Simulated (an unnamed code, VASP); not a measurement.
InP in VASP and in the unnamed code

File INCAR:

```
SYSTEM = InP
  PREC = Accurate
  ENCUT = 520
  EDIFF = 1E-7
  ISMEAR = 0
  SIGMA = 0.02
  LREAL = .FALSE.
  LASPH = .TRUE.
  NELM = 80
  ALGO = Normal
  ISIF = 2
  LWAVE = .FALSE.
  LCHARG = .FALSE.
  GGA = CA
  NBANDS = 16
```

The input KPOINTS:

```
regular mesh
0
G
  10 10 10
  0 0 0
```

Contents of POSCAR:

```
InP
1.0
    0.0000000000      2.9705775377      2.9705775377
    2.9705775377      0.0000000000      2.9705775377
    2.9705775377      2.9705775377      0.0000000000
In P
1 1
Direct
    0.0000000000      0.0000000000      0.0000000000
    0.7500000000      0.7500000000      0.7500000000
```

Input for the unnamed code:

```yaml
crystal:
  lattice:
    - [0.0, 2.9705775377, 2.9705775377]
    - [2.9705775377, 0.0, 2.9705775377]
    - [2.9705775377, 2.9705775377, 0.0]
  atoms:
    - { symbol: In, position: [0.0, 0.0, 0.0] }
    - { symbol: P, position: [0.75, 0.75, 0.75] }
basis:
  ecutwfc: 420
kpoints:
  mp_grid: { grid: [10, 10, 10] }
hamiltonian:
  xc: lda
  pseudopotentials: { kind: paw, paw: { folder: soft_1 } }
scf:
  occupations: { method: gaussian, width: 0.02 }
output:
  forces: true
  stress: true
  eigenvalues: true
```

Alike in both runs: task single point; functional LDA; k mesh 10 × 10 × 10; occupations gaussian, width 0.02 eV; no spin polarisation.

|  | VASP | unnamed code |
| --- | --- | --- |
| version | VASP 6.6.1 | unnamed code |
| potentials or method | VASP PAW LDA potentials, release 64 (In_d, P), cutoff 520 eV | scalar-relativistic, plane waves, PAW |
| valence electrons in the cell | 18 | 18 |

|  | VASP | unnamed code | unnamed code less VASP |
| --- | --- | --- | --- |
| gap on the k mesh at the Fermi level (eV) | 0.29 | 0.26 | -0.031 |
| least direct gap on the mesh (eV) | 0.29 | 0.26 | -0.031 |
| pressure (GPa) | -3.6 | -3.6 | -0.01 |

LDA's correlation is that of Perdew and Zunger in VASP and of Perdew and Wang (1992) in the unnamed code.

Cost of the runs:

|  | VASP | unnamed code |
| --- | --- | --- |
| wall time | not given | 1.2 s |
| run on | 1 core | 4 threads |
| processor | Intel Xeon 8259CL | Intel Xeon Platinum 8375C (Ice Lake) |
| launch command | `mpirun -np 1 vasp_std > vasp.out` | `dft run input.yaml --threads 4 --pin off --max-ram 10240MiB --backend cpu --events-out ev --progress --plain --runs-dir out` |

Each time is that of a single run on a host shared with other jobs, which can slow it. A time includes anything else that the run computed. The unnamed code was a development build.
